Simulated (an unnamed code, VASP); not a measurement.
B2AsH2: VASP beside the unnamed code

```
B H As
1.0
     3.14537    0.00000    0.00000
     0.00000    3.14537    0.00000
     0.00000    0.00000    5.27933
B H As
2 2 1
Cartesian
  0.0000 0.0000 0.7475
  0.0000 0.0000 4.5319
  0.0000 1.5727 0.0000
  1.5727 0.0000 0.0000
  0.0000 0.0000 2.6397
```

Alike in both runs: functional PBE; k mesh 6 × 6 × 4; occupations gaussian, width 0.1 eV; no spin polarisation.

The unnamed code relaxed the structure, and its values are those at the end. VASP's run is a single point on that final structure, the one shown.

|  | VASP | unnamed code |
| --- | --- | --- |
| version | VASP 6.6.1 | unnamed code |
| potentials or method | VASP PAW PBE potentials, release 64 (B, H, As) | scalar-relativistic, plane waves, PAW |
| plane-wave cutoff (eV) | 520 | 420 |
| valence electrons in the cell | 13 | 23 |

```tsv
	VASP	unnamed code	unnamed code less VASP
gap on the k mesh at the Fermi level (eV)	none	none	-
pressure (GPa)	0.3	0.1	-0.22
rms of the force components (eV/Å)	0.028	0.004	-0.0236
```

A gap of «none» marks a metal or a gap that the smearing closes. The functional is the same, so the differences come from potentials, cutoffs and numerics. VASP's potentials hold 13 valence electrons a cell and the unnamed code's 23, so a difference there can come from the potentials and not from the codes.

Cost of the runs:

|  | VASP | unnamed code |
| --- | --- | --- |
| wall time | not given | 68 s |
| run on | 1 core | 1 thread |
| processor | Intel Xeon Platinum 8488C (Sapphire Rapids) | Intel Xeon at 2.5 GHz (Skylake/Cascade Lake) |
| launch command | `mpirun -np 1 vasp_std > vasp.out` | `dft run input.yaml --threads 1 --pin off --max-ram 2560MiB --backend cpu --events-out ev --progress --plain --runs-dir out` |

Each time is that of a single run on a host shared with other jobs, which can slow it. The unnamed code's time covers its whole relaxation, of 14 steps. The unnamed code was a development build. These times show the scale of the cost.
